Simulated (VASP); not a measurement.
# MgTi7O15 (a cell with a defect) in VASP: settings compared

Aim: see how the results for MgTi7O15 (a cell with a defect) move with the level of theory and the settings. Levels: PBE, PBE0. Tasks: single point.

All numbers are computed with VASP 6.6.1; they aren't measurements. Logs are shortened: lines on timing, memory, paths and dates and some standing lists are left out, and cuts for length are marked.

## Step 1: The cell of the first run

The cell holds a defect, 23 atoms: a = 6.567 Å, b = 6.567 Å, c = 5.927 Å, α = 90.00°, β = 90.00°, γ = 90.00°.

## Step 2: Single point, PBE

File INCAR:

```
SYSTEM = MgTi7O15
PREC     = Accurate       ! precision mode
ENCUT    = 520            ! plane-wave cutoff, eV
EDIFF    = 1E-6           ! SCF threshold, eV
ISMEAR   = -1             ! smearing method
SIGMA    = 0.01           ! smearing width, eV
LREAL    = .False.        ! projectors in reciprocal space
LASPH    = .True.         ! aspherical terms in the spheres
NELM     = 120            ! most SCF steps
ALGO     = Normal         ! electronic algorithm
ISIF     = 2              ! what is computed and relaxed
LWAVE    = .False.        ! write WAVECAR
LCHARG   = .True.         ! write CHGCAR
GGA      = PE             ! functional
LELF     = .True.         ! ELF
LVHAR    = .True.       
NBANDS   = 105            ! bands
GGA_COMPAT= .False.
```

File KPOINTS:

```
regular mesh
0
Gamma
  1 1 1
  0 0 0
```

File POSCAR:

```
MgTi7O15
1.0
    4.6435389800      4.6435389800      0.0000000000
   -4.6435389800      4.6435389800      0.0000000000
    0.0000000000      0.0000000000      5.9273749100
Ti Mg O
7 1 15
Direct
    0.0001403025      0.5030242042     -0.0342323546
    0.4998850037      0.0539270804     -0.0176223036
   -0.0000560995     -0.0053972843      0.2111177408
    0.0001310423      0.5038115347      0.4531662061
    0.5000072165     -0.0255697218      0.4727580156
   -0.0001045539      0.0026035100      0.7149837937
    0.5001243685      0.4619825545      0.7114026131
    0.5001410584      0.4991377288      0.2611090109
    0.1991092363      0.5167208697      0.2524485160
    0.6981724529     -0.0198329335      0.2593240723
   -0.0000459779      0.2072054319      0.0283756305
    0.0001611917      0.7999066049      0.0031875831
    0.5000540558      0.3250364660     -0.0007593581
    0.3018003092     -0.0195265939      0.2593856510
    0.8011323941      0.5168143328      0.2525298336
    0.2096174931      0.4988292356      0.7675247591
    0.7018370071      0.0037524182      0.7825327519
   -0.0000810804      0.2054662412      0.5121405422
    0.5000631006      0.6981400423      0.5406334252
    0.0000807574      0.7988624659      0.5189320815
    0.5002369981      0.2772215342      0.4986429988
    0.2981076515      0.0039287923      0.7823615125
    0.7905059085      0.4989870894      0.7677342954
```

Potentials or basis: VASP PAW PBE potentials, release 64 (Ti_sv, Mg, O).

On the command line:

```bash
cat potpaw_PBE.64/Ti_sv/POTCAR potpaw_PBE.64/Mg/POTCAR potpaw_PBE.64/O/POTCAR > POTCAR
mpirun -np 1 vasp_gam > vasp.out
```

OUTCAR:

```text
SYSTEM = MgTi7O15
   PREC = Accurate
   ENCUT = 520
   EDIFF = 1E-6
   ISMEAR = -1
   LREAL = .False.
   LASPH = .True.
   NELM = 120
   ISIF = 2
   GGA = PE

 ion  position               nearest neighbor table
   1  0.000  0.503  0.966-  23 1.81  16 1.81  12 1.96  11 1.98   9 2.15  15 2.15   4 2.89
   2  0.500  0.054  0.982-  13 1.78  22 1.81  17 1.81  14 2.15  10 2.15
   3  1.000  0.995  0.211-  11 1.77  12 1.78  10 2.00  14 2.00  20 2.23  18 2.26
   4  0.000  0.504  0.453-  15 1.77   9 1.77  20 1.98  18 1.99  16 2.32  23 2.32   1 2.89
   5  0.500  0.974  0.473-  14 1.82  10 1.82  19 1.86  21 1.99  22 2.27  17 2.27
   6  1.000  0.003  0.715-  20 1.77  18 1.79  17 2.00  22 2.00  12 2.17  11 2.29
   7  0.500  0.462  0.711-  21 1.75  19 1.85  13 1.93  23 1.95  16 1.95   8 2.68   8 3.27
   8  0.500  0.499  0.261-  13 1.93  15 1.98   9 1.98  21 2.03  19 2.11   7 2.68   7 3.27
   9  0.199  0.517  0.252-   4 1.77   8 1.98   1 2.15
  10  0.698  0.980  0.259-   5 1.82   3 2.00   2 2.15
  11  1.000  0.207  0.028-   3 1.77   1 1.98   6 2.29
  12  0.000  0.800  0.003-   3 1.78   1 1.96   6 2.17
  13  0.500  0.325  0.999-   2 1.78   8 1.93   7 1.93
  14  0.302  0.980  0.259-   5 1.82   3 2.00   2 2.15
  15  0.801  0.517  0.253-   4 1.77   8 1.98   1 2.15
  16  0.210  0.499  0.768-   1 1.81   7 1.95   4 2.32
  17  0.702  0.004  0.783-   2 1.81   6 2.00   5 2.27
  18  1.000  0.205  0.512-   6 1.79   4 1.99   3 2.26
  19  0.500  0.698  0.541-   7 1.85   5 1.86   8 2.11
  20  0.000  0.799  0.519-   6 1.77   4 1.98   3 2.23
  21  0.500  0.277  0.499-   7 1.75   5 1.99   8 2.03
  22  0.298  0.004  0.782-   2 1.81   6 2.00   5 2.27
  23  0.791  0.499  0.768-   1 1.81   7 1.95   4 2.32

  LATTYP: Found a simple tetragonal cell.
 ALAT       =     6.5669558029
 C/A-ratio  =     0.9026061828

  Lattice vectors:

 A1 = (   4.6435389800,   4.6435389800,   0.0000000000)
 A2 = (  -4.6435389800,   4.6435389800,   0.0000000000)
 A3 = (   0.0000000000,   0.0000000000,   5.9273749100)

Analysis of symmetry for initial positions (statically):
=====================================================================
 Subroutine PRICEL returns:
 Original cell was already a primitive cell.

 Routine SETGRP: Setting up the symmetry group for a
 simple tetragonal supercell.

 Subroutine GETGRP returns: Found  1 space group operations
 (whereof  1 operations were pure point group operations)
 out of a pool of 16 trial point group operations.

The static configuration has the point symmetry C_1 .

Analysis of symmetry for dynamics (positions and initial velocities):
=====================================================================
 Subroutine PRICEL returns:
 Original cell was already a primitive cell.

 Routine SETGRP: Setting up the symmetry group for a
 simple tetragonal supercell.

 Subroutine GETGRP returns: Found  1 space group operations
 (whereof  1 operations were pure point group operations)
 out of a pool of 16 trial point group operations.

The dynamic configuration has the point symmetry C_1 .

 Subroutine INISYM returns: Found  1 space group operations
 (whereof  1 operations are pure point group operations),
 and found     1 'primitive' translations

----------------------------------------------------------------------------------------

                                     Primitive cell

  volume of cell :     255.6175

  direct lattice vectors                    reciprocal lattice vectors
     4.643538980  4.643538980  0.000000000     0.107676495  0.107676495  0.000000000
    -4.643538980  4.643538980  0.000000000    -0.107676495  0.107676495  0.000000000
     0.000000000  0.000000000  5.927374910     0.000000000  0.000000000  0.168708748

  length of vectors
     6.566955803  6.566955803  5.927374910     0.152277559  0.152277559  0.168708748

  position of ions in fractional coordinates (direct lattice)
     0.000140303  0.503024204  0.965767645
     0.499885004  0.053927080  0.982377696
     0.999943901  0.994602716  0.211117741
     0.000131042  0.503811535  0.453166206
     0.500007217  0.974430278  0.472758016
     0.999895446  0.002603510  0.714983794
[... 15 lines left out ...]
     0.298107651  0.003928792  0.782361513
     0.790505909  0.498987089  0.767734295

  ion indices of the primitive-cell ions
   primitive index   ion index
                 1           1
                 2           2
                 3           3
                 4           4
                 5           5
                 6           6
[... 15 lines left out ...]
                22          22
                23          23

----------------------------------------------------------------------------------------

 KPOINTS: regular mesh

Automatic generation of k-mesh.
 Grid dimensions read from file:
 generate k-points for:    1    1    1

 Generating k-lattice:

  Cartesian coordinates                     Fractional coordinates (reciprocal lattice)
     0.107676495  0.107676495  0.000000000     1.000000000  0.000000000  0.000000000
    -0.107676495  0.107676495  0.000000000     0.000000000  1.000000000  0.000000000
     0.000000000  0.000000000  0.168708748     0.000000000  0.000000000  1.000000000

  Length of vectors
     0.152277559  0.152277559  0.168708748

  Shift w.r.t. Gamma in fractional coordinates (k-lattice)
     0.000000000  0.000000000  0.000000000

 Subroutine IBZKPT returns following result:
 ===========================================

 Found      1 irreducible k-points:

 Following reciprocal coordinates:
            Coordinates               Weight
  0.000000  0.000000  0.000000      1.000000
   k-points           NKPTS =      1   k-points in BZ     NKDIM =      1   number of bands    NBANDS=    105
   number of dos      NEDOS =    301   number of ions     NIONS =     23
   total plane-waves  NPLWV = 120000
   dimension x,y,z NGX =    50 NGY =   50 NGZ =   48
   dimension x,y,z NGXF=   100 NGYF=  100 NGZF=   96
   ions per type =               7   1  15
   NGX,Y,Z   is equivalent  to a cutoff of  12.66, 12.66, 13.46 a.u.
   NGXF,Y,Z  is equivalent  to a cutoff of  25.32, 25.32, 26.93 a.u.
 SYSTEM =  MgTi7O15
   PREC   = accura    normal or accurate (medium, high low for compatibility)
   ISTART =      0    job   : 0-new  1-cont  2-samecut
   ICHARG =      2    charge: 1-file 2-atom 10-const
   ISPIN  =      1    spin polarized calculation?
   LNONCOLLINEAR =      F non collinear calculations
   LSORBIT =      F    spin-orbit coupling
   LASPH  =      T    aspherical Exc in radial PAW
   ENCUT  =  520.0 eV  38.22 Ry    6.18 a.u.  12.21 12.21 11.02*2*pi/ulx,y,z
   NELM   =    120;   NELMIN=  2; NELMDL= -5     # of ELM steps
   EDIFF  = 0.1E-05   stopping-criterion for ELM
   LREAL  =      F    real-space projection
   EDIFFG = 0.1E-04   stopping-criterion for IOM
   NSW    =      0    number of steps for IOM
   IBRION =     -1    ionic relax: 0-MD 1-quasi-New 2-CG
   NFREE  =      0    steps in history (QN), initial steepest desc. (CG)
   ISIF   =      2    stress and relaxation
   ISYM   =      2    0-nonsym 1-usesym 2-fastsym
   POTIM  = 0.5000    time-step for ionic-motion
   TEBEG  =    0.0;   TEEND  =   0.0 temperature during run
   PSTRESS=    0.0 pullay stress
   NELECT =     176.0000    total number of electrons
   NUPDOWN=      -1.0000    fix difference up-down
   EMIN   =  10.00;   EMAX   =-10.00  energy-range for DOS
   EFERMI =   0.00;   METHOD = LEGACY
   ISMEAR =    -1;   SIGMA  =   0.01  broadening in eV -4-tet -1-fermi 0-gaus
   EFERMI_NEDOS =   21; number of points for ismear=-14 and -15
   IALGO  =     38    algorithm
   IMIX   =      4    mixing-type and parameters
     AMIX     =   0.40;   BMIX     =  1.00
     AMIX_MAG =   1.60;   BMIX_MAG =  1.00
  volume/ion in A,a.u.               =      11.11        75.00
  Fermi-wavevector in a.u.,A,eV,Ry     =   1.445602  2.731792 28.432996  2.089766
  Thomas-Fermi vector in A             =   2.563766
   LORBIT       =      0    0 simple, 1 ext, 2 COOP (PROOUT), +10 PAW based schemes
   GGA     = PE    functional components
   LHFCALC =     F    Hartree Fock is set to
   AEXX    =    0.0000 exact exchange contribution
   IVDW    =     0    specifies the selected vdW correction
   LEPSILON=     F    determine dielectric tensor
   LRPA    =     F    only Hartree local field effects (RPA)
 non-spin polarized calculation
  energy-cutoff  :      520.00
  volume of cell :      255.62
 maximum number of plane-waves:      3432
 NGX is ok and might be reduce to    50
   NGX = 25   NGY = 25   NGZ = 23

 number of electron     175.9999980 magnetization

 Free energy of the ion-electron system (eV)
  ---------------------------------------------------
  ext. energy  EPLUGINS =         0.00000000
  ---------------------------------------------------
  free energy    TOTEN  =      -197.92474391 eV

  energy without entropy =     -197.92474391  energy(sigma->0) =     -197.92474391

 E-fermi :   4.2609     XC(G=0): -10.8427

 val. band max:        3.8592936760   @ k =   0.0000   0.0000   0.0000
 cond. band min:       6.4920555228   @ k =   0.0000   0.0000   0.0000
 fundamental gap:      2.6327618468
 Fermi energy:         4.2608614769

 k-point     1 :       0.0000    0.0000    0.0000
  band No.  band energies     occupation
      1     -52.6504      2.00000
      2     -52.5016      2.00000
      3     -52.4969      2.00000
      4     -52.4142      2.00000
      5     -52.2851      2.00000
      6     -52.2599      2.00000
[... 92 lines left out ...]
     99       7.5812      0.00000
    100       7.6175      0.00000
 [bands above 100 left out]

------------------------ aborting loop because EDIFF is reached ----------------------------------------

  FORCE on cell =-STRESS in cart. coord.  units (eV):
  Direction    XX          YY          ZZ          XY          YZ          ZX
  --------------------------------------------------------------------------------------
  -------------------------------------------------------------------------------------
  Total        8.7316414      8.7367437     18.6468756     -4.3764134      0.4337699     -0.4226564
  in kB       54.7287952     54.7607758    116.8761968    -27.4307913      2.7188132     -2.6491558
  external PRESSURE =      75.4552559 kB  Pullay stress =       0.0000000 kB

 VOLUME and BASIS-vectors are now :
 -----------------------------------------------------------------------------
  energy-cutoff  :      520.00
  volume of cell :      255.62
      direct lattice vectors                 reciprocal lattice vectors
     4.643538980  4.643538980  0.000000000     0.107676495  0.107676495  0.000000000
    -4.643538980  4.643538980  0.000000000    -0.107676495  0.107676495  0.000000000
     0.000000000  0.000000000  5.927374910     0.000000000  0.000000000  0.168708748

 POSITION                                       TOTAL-FORCE (eV/Angst)
 -----------------------------------------------------------------------------------
     -2.33516      2.33646      5.72447        -0.007662      0.006811      0.079579
      2.07082      2.57165      5.82292         0.052319     -0.050624      0.099100
      0.02480      9.26175      1.25137         0.007728     -0.007804      0.136672
     -2.33886      2.34008      2.68609         0.006644     -0.006399      0.145275
     -2.20300      6.84661      2.80221        -0.025401      0.026426      0.092650
      4.63096      4.65514      4.23798        -0.009682      0.011443      0.116069
[... 15 lines left out ...]
      1.36603      1.40252      4.63735        -0.018697     -0.037582     -0.048511
      1.35368      5.98781      4.55065        -0.021313     -0.021440     -0.050955
 -----------------------------------------------------------------------------------
    total drift:                               -0.000367      0.000519     -0.001172

  FREE ENERGIE OF THE ION-ELECTRON SYSTEM (eV)
  ---------------------------------------------------
  free  energy   TOTEN  =      -197.9247439081 eV

  energy  without entropy=     -197.9247439081  energy(sigma->0) =     -197.92474391
```

Wall time 2.3 min (1 thread of Intel Xeon 8481C, shared host); peak memory 0.32 GiB.

What came out:

- Free energy: -197.9247 eV
- Pressure: 7.5 GPa
- Largest force: 0.146 eV/Å

Forces on the atoms (eV/Å):
```
Ti  -0.008  0.007  0.080
Ti   0.052 -0.051  0.099
Ti   0.008 -0.008  0.137
Ti   0.007 -0.006  0.145
Ti  -0.025  0.026  0.093
Ti  -0.010  0.011  0.116
Ti  -0.033  0.033  0.063
Mg   0.008 -0.008  0.013
O    0.074  0.085 -0.066
O    0.035  0.032 -0.044
O   -0.042  0.043 -0.066
O    0.042 -0.042 -0.066
O   -0.061  0.062  0.047
O   -0.030 -0.037 -0.045
O   -0.086 -0.076 -0.068
O    0.022  0.022 -0.050
O    0.037  0.019 -0.049
O   -0.033  0.033 -0.056
O    0.015 -0.017 -0.026
O    0.039 -0.040 -0.067
O    0.028 -0.029 -0.092
O   -0.019 -0.038 -0.049
O   -0.021 -0.021 -0.051
```

Levels at points of the mesh, in eV from the Fermi level:
```tsv
k point	band 85	band 86	band 87	band 88	band 89	band 90	band 91	band 92
(0.00, 0.00, 0.00)	-1.07	-0.91	-0.83	-0.40	2.23	2.55	2.81	2.87
```

Caveat: the k points lie up to 1.06 Å⁻¹ apart, too coarse for converged energies, forces and pressures.

(Part 1 of 2 ends here.)
